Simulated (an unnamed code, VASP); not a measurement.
Two plane-wave programs on AlNi

File INCAR:

```
PREC = Accurate ; ENCUT = 520
EDIFF = 1E-6 ; ISMEAR = 0
SIGMA = 0.15 ; LREAL = False
LASPH = True ; NELM = 80
ALGO = Fast ; ISIF = 2
LWAVE = False ; LCHARG = False
GGA = PS ; NBANDS = 14
```

Contents of KPOINTS:

```
regular mesh
0
Gamma
  16 16 16
```

The input POSCAR:

```
AlNi
1.0
    2.8618233745      0.0000000000      0.0000000000
    0.0000000000      2.8618233745      0.0000000000
    0.0000000000      0.0000000000      2.8618233745
Al Ni
1 1
Direct
   -0.0066391239     -0.0066391239      0.0000000000
    0.5030520259      0.5030520259      0.5000000000
```

Input for the unnamed code:

```yaml
crystal:
  lattice:
    - [2.8618233745, 0.0, 0.0]
    - [0.0, 2.8618233745, 0.0]
    - [0.0, 0.0, 2.8618233745]
  atoms:
    - { symbol: Al, position: [-0.0066391239, -0.0066391239, 0.0] }
    - { symbol: Ni, position: [0.5030520259, 0.5030520259, 0.5] }
basis:
  ecutwfc: 520.0
kpoints:
  mp_grid: { grid: [16, 16, 16] }
hamiltonian:
  xc: pbesol
  pseudopotentials: { kind: paw, paw: { folder: soft_1 } }
scf:
  occupations: { method: gaussian, width: 0.15 }
output:
  forces: true
  stress: true
  eigenvalues: true
```

Change from the starting cell: mode 4 frozen in at -0.019 Å and mode 5 at -0.019 Å (largest displacements).

Alike in both runs: task single point; functional PBEsol; k mesh 16 × 16 × 16; occupations gaussian, width 0.15 eV; no spin polarisation.

|  | VASP | unnamed code |
| --- | --- | --- |
| version | VASP 6.6.1 | unnamed code |
| potentials or method | VASP PAW PBE potentials, release 64 (Al, Ni) | scalar-relativistic, plane waves, PAW |
| plane-wave cutoff (eV) | 520 | 520 |
| valence electrons in the cell | 13 | 21 |

```csv
,VASP,unnamed code,unnamed code less VASP
gap on the k mesh at the Fermi level (eV),none,none,-
pressure (GPa),0.2,0.1,-0.12
"traceless stress, the component that is largest in VASP (GPa)",0.12,0.12,-0.001
rms of the force components (eV/Å),0.142,0.141,-0.0013
```

VASP's potentials were made for PBE, not for PBEsol, and the unnamed code warns of the same on its side. Atom by atom the forces differ by 0.001 eV/Å (rms over components). A gap of «none» marks a metal or a gap that the smearing closes. VASP's potentials hold 13 valence electrons a cell and the unnamed code's 21, so a difference there can come from the potentials and not from the codes.

Cost of the runs:

|  | unnamed code | VASP |
| --- | --- | --- |
| wall time | 27 s | not given |
| run on | 2 threads | 1 core |
| processor | Arm Neoverse N1 | Intel Xeon 6975P-C (Granite Rapids) |
| launch command | `dft run input.yaml --threads 2 --pin off --max-ram 4096MiB --backend cpu --events-out ev --progress --plain --runs-dir out` | `mpirun -np 1 vasp_std > vasp.out` |

Each time is that of a single run on a host shared with other jobs, which can slow it. A time includes anything else that the run computed. The unnamed code was a development build. These times show the scale of the cost.
